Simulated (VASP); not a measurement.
# Pd (Fm-3m) in VASP: single point with PBEsol

Aim: the single point of Pd with PBEsol.

Everything below comes from runs of VASP 6.6.1. Logs are shortened: lines on timing, memory, paths and dates and some standing lists are left out, and cuts for length are marked.

## 1. The cell of the first run

The structure is cubic, space group Fm-3m (No. 225). Conventional cell: a = 3.879 Å, b = 3.879 Å, c = 3.879 Å, α = 90.00°, β = 90.00°, γ = 90.00°. Within 3.6 Å of Pd (site symmetry m-3m) lie 12 Pd at 2.74 Å.

## 2. Single point, PBEsol

File INCAR:

```
SYSTEM = Pd
ALGO = Normal ; EDIFF = 1E-6
ENCUT = 500 ; GGA = PS
GGA_COMPAT = .FALSE. ; ISIF = 2
ISMEAR = -1 ; LASPH = .TRUE.
LCHARG = .TRUE. ; LELF = .TRUE.
LREAL = .FALSE. ; LVHAR = .TRUE.
LWAVE = .FALSE. ; NBANDS = 11
NELM = 120 ; PREC = Accurate
SIGMA = 0.1
```

File KPOINTS:

```
k-points
0
G
  14 14 14
  0 0 0
```

File POSCAR:

```
Pd
1.0
    0.0000000000      1.9392634941      1.9392634941
    1.9392634941      0.0000000000      1.9392634941
    1.9392634941      1.9392634941      0.0000000000
Pd
1
Direct
    0.0000000000      0.0000000000      0.0000000000
```

Potentials or basis: VASP PAW PBE potentials, release 64 (Pd).

Run with:

```bash
$ cat potpaw_PBE.64/Pd/POTCAR > POTCAR
$ mpirun -np 1 vasp_std > vasp.out
```

OUTCAR:

```text
SYSTEM = Pd
   EDIFF = 1E-6
   ENCUT = 500
   GGA = PS
   ISIF = 2
   ISMEAR = -1
   LASPH = .TRUE.
   LREAL = .FALSE.
   NELM = 120
   PREC = Accurate

 ion  position               nearest neighbor table
   1  0.000  0.000  0.000-

  LATTYP: Found a face centered cubic cell.
 ALAT       =     3.8785269882

  Lattice vectors:

 A1 = (   0.0000000000,   1.9392634941,   1.9392634941)
 A2 = (   1.9392634941,   0.0000000000,   1.9392634941)
 A3 = (   1.9392634941,   1.9392634941,   0.0000000000)

Analysis of symmetry for initial positions (statically):
=====================================================================
 Subroutine PRICEL returns:
 Original cell was already a primitive cell.

 Routine SETGRP: Setting up the symmetry group for a
 face centered cubic supercell.

 Subroutine GETGRP returns: Found 48 space group operations
 (whereof 48 operations were pure point group operations)
 out of a pool of 48 trial point group operations.

The static configuration has the point symmetry O_h .

Analysis of symmetry for dynamics (positions and initial velocities):
=====================================================================
 Subroutine PRICEL returns:
 Original cell was already a primitive cell.

 Routine SETGRP: Setting up the symmetry group for a
 face centered cubic supercell.

 Subroutine GETGRP returns: Found 48 space group operations
 (whereof 48 operations were pure point group operations)
 out of a pool of 48 trial point group operations.

The dynamic configuration has the point symmetry O_h .

 Subroutine INISYM returns: Found 48 space group operations
 (whereof 48 operations are pure point group operations),
 and found     1 'primitive' translations

----------------------------------------------------------------------------------------

                                     Primitive cell

  volume of cell :      14.5861

  direct lattice vectors                    reciprocal lattice vectors
     0.000000000  1.939263494  1.939263494    -0.257829842  0.257829842  0.257829842
     1.939263494  0.000000000  1.939263494     0.257829842 -0.257829842  0.257829842
     1.939263494  1.939263494  0.000000000     0.257829842  0.257829842 -0.257829842

  length of vectors
     2.742532734  2.742532734  2.742532734     0.446574386  0.446574386  0.446574386

  position of ions in fractional coordinates (direct lattice)
     0.000000000  0.000000000  0.000000000

  ion indices of the primitive-cell ions
   primitive index   ion index
                 1           1

----------------------------------------------------------------------------------------

 KPOINTS: k-points

Automatic generation of k-mesh.
 Grid dimensions read from file:
 generate k-points for:   14   14   14

 Generating k-lattice:

  Cartesian coordinates                     Fractional coordinates (reciprocal lattice)
    -0.018416417  0.018416417  0.018416417     0.071428571  0.000000000  0.000000000
     0.018416417 -0.018416417  0.018416417     0.000000000  0.071428571  0.000000000
     0.018416417  0.018416417 -0.018416417     0.000000000  0.000000000  0.071428571

  Length of vectors
     0.031898170  0.031898170  0.031898170

  Shift w.r.t. Gamma in fractional coordinates (k-lattice)
     0.000000000  0.000000000  0.000000000

 Subroutine IBZKPT returns following result:
 ===========================================

 Found    104 irreducible k-points:

 Following reciprocal coordinates:
            Coordinates               Weight
  0.000000  0.000000  0.000000      1.000000
  0.071429  0.000000  0.000000      8.000000
  0.142857  0.000000  0.000000      8.000000
  0.214286  0.000000  0.000000      8.000000
  0.285714  0.000000  0.000000      8.000000
  0.357143  0.000000  0.000000      8.000000
[... 16 lines left out ...]
  0.214286  0.142857  0.000000     24.000000
  0.285714  0.142857  0.000000     24.000000
 [... further k-points ...]
   k-points           NKPTS =    104   k-points in BZ     NKDIM =    104   number of bands    NBANDS=     11
   number of dos      NEDOS =    301   number of ions     NIONS =      1
   total plane-waves  NPLWV =   8000
   dimension x,y,z NGX =    20 NGY =   20 NGZ =   20
   dimension x,y,z NGXF=    40 NGYF=   40 NGZF=   40
   ions per type =               1
   NGX,Y,Z   is equivalent  to a cutoff of  12.12, 12.12, 12.12 a.u.
   NGXF,Y,Z  is equivalent  to a cutoff of  24.25, 24.25, 24.25 a.u.
 SYSTEM =  Pd
   PREC   = accura    normal or accurate (medium, high low for compatibility)
   ISTART =      0    job   : 0-new  1-cont  2-samecut
   ICHARG =      2    charge: 1-file 2-atom 10-const
   ISPIN  =      1    spin polarized calculation?
   LNONCOLLINEAR =      F non collinear calculations
   LSORBIT =      F    spin-orbit coupling
   LASPH  =      T    aspherical Exc in radial PAW
   ENCUT  =  500.0 eV  36.75 Ry    6.06 a.u.   5.00  5.00  5.00*2*pi/ulx,y,z
   NELM   =    120;   NELMIN=  2; NELMDL= -5     # of ELM steps
   EDIFF  = 0.1E-05   stopping-criterion for ELM
   LREAL  =      F    real-space projection
   EDIFFG = 0.1E-04   stopping-criterion for IOM
   NSW    =      0    number of steps for IOM
   IBRION =     -1    ionic relax: 0-MD 1-quasi-New 2-CG
   NFREE  =      0    steps in history (QN), initial steepest desc. (CG)
   ISIF   =      2    stress and relaxation
   ISYM   =      2    0-nonsym 1-usesym 2-fastsym
   POTIM  = 0.5000    time-step for ionic-motion
   TEBEG  =    0.0;   TEEND  =   0.0 temperature during run
   PSTRESS=    0.0 pullay stress
   NELECT =      10.0000    total number of electrons
   NUPDOWN=      -1.0000    fix difference up-down
   EMIN   =  10.00;   EMAX   =-10.00  energy-range for DOS
   EFERMI =   0.00;   METHOD = LEGACY
   ISMEAR =    -1;   SIGMA  =   0.10  broadening in eV -4-tet -1-fermi 0-gaus
   EFERMI_NEDOS =   21; number of points for ismear=-14 and -15
   IALGO  =     38    algorithm
   IMIX   =      4    mixing-type and parameters
     AMIX     =   0.40;   BMIX     =  1.00
     AMIX_MAG =   1.60;   BMIX_MAG =  1.00
  volume/ion in A,a.u.               =      14.59        98.43
  Fermi-wavevector in a.u.,A,eV,Ry     =   1.443537  2.727890 28.351819  2.083800
  Thomas-Fermi vector in A             =   2.561934
   LORBIT       =      0    0 simple, 1 ext, 2 COOP (PROOUT), +10 PAW based schemes
   GGA     = PS    functional components
   LHFCALC =     F    Hartree Fock is set to
   AEXX    =    0.0000 exact exchange contribution
   IVDW    =     0    specifies the selected vdW correction
   LEPSILON=     F    determine dielectric tensor
   LRPA    =     F    only Hartree local field effects (RPA)
 non-spin polarized calculation
  energy-cutoff  :      500.00
  volume of cell :       14.59
 maximum number of plane-waves:       388
   NGX =  9   NGY =  9   NGZ =  9

 number of electron      10.0000001 magnetization

 Free energy of the ion-electron system (eV)
  ---------------------------------------------------
  ext. energy  EPLUGINS =         0.00000000
  ---------------------------------------------------
  free energy    TOTEN  =        -5.99030517 eV

  energy without entropy =       -5.92089477  energy(sigma->0) =       -5.95559997

 E-fermi :   9.8289     XC(G=0): -13.4509

 val. band max:        9.8279202683   @ k =   0.4286   0.2857   0.0000
 cond. band min:       9.8492753952   @ k =  -0.4286   0.3571   0.0714
 fundamental gap:      0.0213551269
 Fermi energy:         9.8289102635

 k-point     1 :       0.0000    0.0000    0.0000
  band No.  band energies     occupation
      1       2.4832      2.00000
      2       6.9026      2.00000
      3       6.9026      2.00000
      4       6.9026      2.00000
      5       8.5622      1.99999
      6       8.5622      1.99999
      7      26.9440      0.00000
      8      31.7755      0.00000
      9      31.7755      0.00000
     10      31.7755      0.00000
     11      35.8553      0.00000

 k-point     2 :       0.0714    0.0000    0.0000
  band No.  band energies     occupation
      1       2.6699      2.00000
      2       6.8356      2.00000
      3       6.9675      2.00000
      4       6.9675      2.00000
      5       8.5311      2.00000
      6       8.5311      2.00000
      7      27.1437      0.00000
      8      30.6082      0.00000
      9      31.9940      0.00000
     10      31.9940      0.00000
     11      35.9150      0.00000

 k-point     3 :       0.1429    0.0000    0.0000
  band No.  band energies     occupation
      1       3.1935      2.00000
      2       6.6929      2.00000
      3       7.1181      2.00000
      4       7.1181      2.00000
      5       8.4875      2.00000
      6       8.4875      2.00000
      7      27.3976      0.00000
      8      28.6172      0.00000
      9      32.5899      0.00000
     10      32.5899      0.00000
     11      35.9539      0.00000

 k-point     4 :       0.2143    0.0000    0.0000
  band No.  band energies     occupation
      1       3.8940      2.00000
      2       6.6799      2.00000
      3       7.2156      2.00000
      4       7.2156      2.00000
      5       8.5774      1.99999
      6       8.5774      1.99999
      7      25.6317      0.00000
      8      28.1688      0.00000
      9      33.3243      0.00000
     10      33.3243      0.00000
     11      35.5717      0.00000
[... 239 lines left out ...]
 k-point    22 :       0.1429    0.1429    0.0000
  band No.  band energies     occupation
      1       3.4318      2.00000
      2       6.3916      2.00000
      3       7.3530      2.00000
      4       7.3530      2.00000
      5       8.0655      2.00000
      6       8.7732      1.99995
      7      27.9863      0.00000
      8      29.6749      0.00000
      9      30.8212      0.00000
     10      30.8212      0.00000
     11      35.8840      0.00000

 k-point    23 :       0.2143    0.1429    0.0000
  band No.  band energies     occupation
      1       3.9867      2.00000
      2       6.1759      2.00000
      3       7.4544      2.00000
      4       7.5611      2.00000
      5       8.0805      2.00000
      6       8.8971      1.99982
      7      27.6657      0.00000
      8      28.6230      0.00000
      9      30.2187      0.00000
     10      31.1295      0.00000
     11      35.7265      0.00000

 k-point    24 :       0.2857    0.1429    0.0000
  band No.  band energies     occupation
      1       4.6115      2.00000
      2       6.1125      2.00000
      3       7.2130      2.00000
      4       7.6432      2.00000
      5       8.6969      1.99998
      6       9.1431      1.99790
      7      25.2074      0.00000
      8      28.4353      0.00000
      9      29.6767      0.00000
     10      31.5380      0.00000
     11      35.6303      0.00000

 [... further k-points ...]

------------------------ aborting loop because EDIFF is reached ----------------------------------------

  FORCE on cell =-STRESS in cart. coord.  units (eV):
  Direction    XX          YY          ZZ          XY          YZ          ZX
  --------------------------------------------------------------------------------------
  -------------------------------------------------------------------------------------
  Total       -0.0229623     -0.0229623     -0.0229623      0.0000000      0.0000000     -0.0000000
  in kB       -2.5222338     -2.5222338     -2.5222338      0.0000000      0.0000000     -0.0000000
  external PRESSURE =      -2.5222338 kB  Pullay stress =       0.0000000 kB

 VOLUME and BASIS-vectors are now :
 -----------------------------------------------------------------------------
  energy-cutoff  :      500.00
  volume of cell :       14.59
      direct lattice vectors                 reciprocal lattice vectors
     0.000000000  1.939263494  1.939263494    -0.257829842  0.257829842  0.257829842
     1.939263494  0.000000000  1.939263494     0.257829842 -0.257829842  0.257829842
     1.939263494  1.939263494  0.000000000     0.257829842  0.257829842 -0.257829842

 POSITION                                       TOTAL-FORCE (eV/Angst)
 -----------------------------------------------------------------------------------
      0.00000      0.00000      0.00000        -0.000000     -0.000000     -0.000000
 -----------------------------------------------------------------------------------
    total drift:                                0.000000     -0.000000     -0.000000

  FREE ENERGIE OF THE ION-ELECTRON SYSTEM (eV)
  ---------------------------------------------------
  free  energy   TOTEN  =        -5.9903051707 eV

  energy  without entropy=       -5.9208947689  energy(sigma->0) =       -5.95559997
```

Wall time 18 s (1 thread of Intel Xeon 8481C, shared host); peak memory 0.13 GiB.

Results:

```
Free energy            : -5.9903 eV
Pressure               : -0.3 GPa
Band gap on the k mesh : zero (bands 5 and 6 overlap by 1.62 eV)
```

Caveat: the PAW data sets were made with another functional, which shifts forces and pressure a little.

The gap in the log of VASP goes by the Fermi energy; the results here count the filled bands.